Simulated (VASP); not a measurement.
PtSe2:

```
Pt Se
1.0
     3.77828    0.00000    0.00000
    -1.88914    3.27209    0.00000
     0.00000    0.00000    4.91760
Pt Se
1 2
Direct
  0.00000 0.00000 0.00000
  0.33333 0.66667 0.26079
  0.66667 0.33333 0.73921
```

Base run:

- Program: VASP 6.6.1
- Functional: PBE
- Potentials or basis: VASP PAW PBE potentials, release 64 (Pt, Se)
- Cutoff: 500 eV
- k mesh: 8 × 8 × 6
- Occupations: gaussian, width 0.05 eV
- Spin: no spin polarisation

Its results: band gap on the k mesh zero (bands 11 and 12 overlap by 0.67 eV); pressure 2.7 GPa; largest force 0.007 eV/Å.

Problem. The run is repeated on the same cell with these changes: dispersion from none to D3(BJ). What comes out?

Solution. Band gap on the k mesh zero (bands 11 and 12 overlap by 0.67 eV); pressure -1.2 GPa; largest force 0.029 eV/Å.

Dispersion adds attraction, which lowers the pressure at fixed volume and, as a term added to the energy, leaves the levels alone.

Caveats: spin-orbit coupling is left out, which moves the levels of the heavy elements; three body term missing (at least some runs).

Wall times with 3 atoms in the input: PBE+D3(BJ) single point, 35 s on one MPI rank of Intel Xeon 8481C; PBE single point, 45 s on one MPI rank of Intel Xeon (Emerald Rapids). Launch command: `mpirun -np 1 vasp_std > vasp.out`. The times give a sense of scale, and aren't a controlled comparison. The hosts were shared, so the times are rough.
